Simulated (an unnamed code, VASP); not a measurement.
# Si5N: VASP beside the unnamed code

```xyz
6
Lattice="5.7656 -1.3736 -0.0788 5.7656 1.3736 -0.0788 -1.7304 0.0000 5.6537" Properties=species:S:1:pos:R:3 pbc="T T T"
Si   -1.4982    0.0000    5.3897
Si    6.7650    0.0000    3.1582
Si   10.8138    0.0000    1.7628
Si    3.0970    0.0000    2.7311
Si    8.1975    0.0000   -0.0481
N     3.6609    0.0000    4.4110
```

Change from the starting cell: species swapped into the LiMg5 type (Cm, No. 8).

Alike in both runs: functional PBE; k mesh 12 × 12 × 6; occupations gaussian, width 0.1 eV; no spin polarisation.

The unnamed code relaxed the structure, and its values are those at the end. VASP's run is a single point on that final structure, the one shown.

|  | VASP | unnamed code |
| --- | --- | --- |
| version | VASP 6.6.1 | unnamed code |
| potentials or method | VASP PAW PBE potentials, release 64 (Si, N) | scalar-relativistic, plane waves, PAW |
| plane-wave cutoff (eV) | 520 | 420 |
| valence electrons in the cell | 25 | 25 |

The unnamed code gave:

| Quantity | Value |
| --- | --- |
| gap on the k mesh at the Fermi level (eV) | none |
| pressure (GPa) | 0.0 |
| rms of the force components (eV/Å) | 0.002 |

Task: Which values does VASP return?

Result: gap on the k mesh at the Fermi level (eV): none; pressure (GPa): -0.1; rms of the force components (eV/Å): 0.006.

A gap of «none» marks a metal or a gap that the smearing closes.

Cost of the runs:

- unnamed code: 275 s of wall time on 1 thread of an AMD EPYC 9R45 (Zen 5), started by `dft run input.yaml --threads 1 --pin off --max-ram 2560MiB --backend cpu --events-out ev --progress --plain --runs-dir out`.

Each run was timed once on a host shared with other jobs, which can slow it. The unnamed code's time covers its whole relaxation, of 16 steps. The unnamed code was a development build. These times show the scale of the cost.
